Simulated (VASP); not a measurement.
Input of a VASP 6.6.1 run:

INCAR

```
ALGO = Normal ; EDIFF = 1E-6
ENCUT = 500 ; GGA = PE
GGA_COMPAT = F ; ISIF = 2
ISMEAR = 0 ; LASPH = T
LCHARG = F ; LREAL = F
LWAVE = F ; NBANDS = 24
NELM = 120 ; PREC = Accurate
SIGMA = 0.2
```

The input KPOINTS:

```
k-points
0
Gamma
  4 4 2
```

File POSCAR:

```
SiSbSe
1.0
    3.7106184139      0.0000000000      0.0000000000
    0.0000000000      3.7106184139      0.0000000000
    0.0000000000      0.0000000000     10.0476665145
Si Sb Se
2 2 2
Direct
    0.0000000000      0.0000000000      0.0000000000
    0.5000000000      0.5000000000      0.0000000000
    0.0000000000      0.5000000000      0.2449558013
    0.5000000000      0.0000000000      0.7550441987
    0.0000000000      0.5000000000      0.6374652770
    0.5000000000      0.0000000000      0.3625347230
```

Potentials or basis: VASP PAW PBE potentials, release 64 (Si, Sb, Se).

Launch:

```bash
$ cat potpaw_PBE.64/Si/POTCAR potpaw_PBE.64/Sb/POTCAR potpaw_PBE.64/Se/POTCAR > POTCAR
$ mpirun -np 1 vasp_std > vasp.out
```

**Question.** What does it give for the band gap on the k mesh?

**Answer.** Zero (bands 15 and 16 overlap by 2.47 eV).

**Question.** What does it give for the largest force?

**Answer.** 0.049 eV/Å.

**Question.** What does it give for the pressure?

**Answer.** -0.1 GPa.

Forces in eV/Å, atoms in the order of the input:
```
Si   0.000  0.000  0.000
Si   0.000  0.000  0.000
Sb   0.000  0.000  0.049
Sb   0.000  0.000 -0.049
Se   0.000  0.000  0.036
Se   0.000  0.000 -0.036
```

Caveat: the k points lie up to 0.42 Å⁻¹ apart, too coarse for converged energies and pressures of a metal; spin-orbit coupling is left out, which moves the levels of the heavy elements.

Run time: the PBE single point behind this (6 atoms in its input) took 60 s of wall time on one MPI rank of Intel Xeon 8481C. The host was shared with other jobs.
